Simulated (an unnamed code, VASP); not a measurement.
TeMo2 in VASP and in the unnamed code

```
Te Mo
1.0
     6.67539    0.00000    0.00000
     0.00000    6.67539    0.00000
     0.00000    0.00000    3.02769
Te Mo
2 4
Direct
  0.00000 0.00000 0.00000
  0.50000 0.50000 0.50000
  0.27168 0.27168 0.00000
  0.22832 0.77168 0.50000
  0.72832 0.72832 0.00000
  0.77168 0.22832 0.50000
```

Change from the starting cell: species swapped into the MoO2 type (P4_2/mnm, No. 136).

Alike in both runs: functional PBE; k mesh 3 × 3 × 5; occupations gaussian, width 0.2 eV; no spin polarisation.

The unnamed code relaxed the structure, and its values are those at the end. VASP's run is a single point on that final structure, the one shown.

|  | VASP | unnamed code |
| --- | --- | --- |
| version | VASP 6.6.1 | unnamed code |
| potentials or method | VASP PAW PBE potentials, release 64 (Te, Mo_sv), cutoff 500 eV | scalar-relativistic, plane waves, PAW |
| valence electrons in the cell | 68 | 88 |

|  | VASP | unnamed code | unnamed code less VASP |
| --- | --- | --- | --- |
| gap on the k mesh at the Fermi level (eV) | none | none | - |
| pressure (GPa) | -0.2 | -0.2 | +0.01 |

A gap of «none» marks a metal or a gap that the smearing closes. VASP's potentials hold 68 valence electrons a cell and the unnamed code's 88, so a difference there can come from the potentials and not from the codes.

The k mesh is coarse, so the values compare programs but aren't converged. Neither program's run includes spin-orbit coupling.

How long it took:

- unnamed code: 39 s of wall time on 1 thread of an Arm Neoverse V1, started by `dft run input.yaml --threads 1 --pin off --max-ram 2560MiB --backend cpu --events-out ev --progress --plain --runs-dir out`.

Each run was timed once on a host shared with other jobs, which can slow it. The unnamed code's time covers its whole relaxation, of 8 steps. The unnamed code was a development build. These times show the scale of the cost.
